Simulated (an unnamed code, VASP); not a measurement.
**Two plane-wave programs on CsCl**

INCAR

```
PREC     = Accurate       # precision mode
ENCUT    = 520            # plane-wave cutoff, eV
EDIFF    = 1E-6           # SCF threshold, eV
ISMEAR   = 0              # smearing method
SIGMA    = 0.02           # smearing width, eV
LREAL    = False          # projectors in reciprocal space
LASPH    = True           # aspherical terms in the spheres
NELM     = 100            # most SCF steps
ALGO     = Normal         # electronic algorithm
ISIF     = 2              # what is computed and relaxed
LWAVE    = False          # write WAVECAR
LCHARG   = False          # write CHGCAR
GGA      = PE             # functional
NBANDS   = 15             # bands
```

The input KPOINTS:

```
Automatic mesh
0
Gamma
  6 6 6
```

POSCAR

```
CsCl
1.0
    4.2713867700      0.0412300000     -0.0412300000
    0.0412300000      4.2713867700      0.0412300000
   -0.0412300000      0.0412300000      4.2713867700
Cs Cl
1 1
Direct
   -0.0350078989      0.0350078989     -0.0350078989
    0.5350078989      0.4649921011      0.5350078989
```

Input for the unnamed code:

```yaml
crystal:
  lattice:
    - [4.27138677, 0.04123, -0.04123]
    - [0.04123, 4.27138677, 0.04123]
    - [-0.04123, 0.04123, 4.27138677]
  atoms:
    - { symbol: Cs, position: [-0.0350078989, 0.0350078989, -0.0350078989] }
    - { symbol: Cl, position: [0.5350078989, 0.4649921011, 0.5350078989] }
basis:
  ecutwfc: 420
kpoints:
  mp_grid: { grid: [6, 6, 6] }
hamiltonian:
  xc: pbe
scf:
  occupations: { method: gaussian, width: 0.02 }
output:
  forces: true
  stress: true
  eigenvalues: true
```

Alike in both runs: task single point; functional PBE; k mesh 6 × 6 × 6; occupations gaussian, width 0.02 eV; no spin polarisation.

```csv
,VASP,unnamed code
version,VASP 6.6.1,unnamed code
potentials or method,"VASP PAW PBE potentials, release 64 (Cs_sv, Cl), cutoff 520 eV","scalar-relativistic, plane waves, PAW"
valence electrons in the cell,16,16
```

VASP gave:

```
gap on the k mesh at the Fermi level (eV)                     : 4.80
least direct gap on the mesh (eV)                             : 4.80
pressure (GPa)                                                : 0.7
traceless stress, the component that is largest in VASP (GPa) : -0.98
rms of the force components (eV/Å)                            : 0.314
```

Task: Estimate the unnamed code's values.

Result: gap on the k mesh at the Fermi level (eV): 4.81; least direct gap on the mesh (eV): 4.81; pressure (GPa): 0.6; traceless stress, the component that is largest in VASP (GPa): -0.96; rms of the force components (eV/Å): 0.305.

Atom by atom the forces differ by 0.009 eV/Å (rms over components). With one functional, cell and mesh, what is left measures potentials, basis and numerics.

Spin-orbit coupling is off throughout.

Run times:

|  | unnamed code | VASP |
| --- | --- | --- |
| wall time | 8.4 s | not given |
| run on | 1 thread | 1 core |
| processor | not recorded | AMD EPYC 7R13 (Zen 3) |
| launch command | `dft run input.yaml --threads 1 --pin off --max-ram 1331MiB --backend cpu --events-out ev --progress --plain --runs-dir out` | `mpirun -np 1 vasp_std > vasp.out` |

Each time is that of a single run on a shared host, so it is rough. A run may also have computed things that aren't shown. The unnamed code was a development build. These times show the scale of the cost.
